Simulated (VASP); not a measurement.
Crystal: NiO.

```
Ni O
1.0
     4.23093    2.11547    2.11547
     2.11547    4.23093    2.11547
     2.11547    2.11547    4.23093
Ni O
2 2
Direct
  0.00000 0.00000 0.00000
  0.50000 0.50000 0.50000
  0.25000 0.25000 0.25000
  0.75000 0.75000 0.75000
```

Base run:

- Program: VASP 6.6.1
- Functional: r2SCAN
- Potentials or basis: VASP PAW PBE potentials, release 64 (Ni, O)
- Cutoff: 660 eV
- k mesh: 7 × 7 × 7
- Occupations: gaussian, width 0.0467 eV
- Spin: collinear spin, ferromagnetic start
- Starting moments: [2.0, 2.0, 0.0, 0.0] μB
- Hubbard terms: Ni d U = 5.15 eV

Its results: band gap on the k mesh 3.01 eV; pressure -9.0 GPa; net moment 4.00 μB per cell; site moments Ni +1.85; O +0.15 μB.

Problem. The run is repeated on the same cell with these changes: spin from collinear spin, ferromagnetic start to collinear spin, antiferromagnetic start; moments at the start from [2.0, 2.0, 0.0, 0.0] to [2.0, -2.0, 0.0, 0.0]. What comes out?

Solution. Band gap on the k mesh 3.72 eV; pressure -10.4 GPa; net moment 0.00 μB per cell; site moments Ni +1.80, -1.80; O +0.00 μB.

Caveats: the cell stands under tension; the PAW data sets were made with another functional, which shifts forces and pressure a little; an odd mesh through Γ misses points on the zone boundary, where band edges can lie.

Of two timed runs behind this (r2SCAN+U single point; inputs of 4 atoms), the shorter took 42 min of wall time and the longer 49 min, on one MPI rank of virtual AMD Turin. Launch command: `mpirun -np 1 vasp_std > vasp.out`. The hosts were shared with other jobs, which can slow a run.
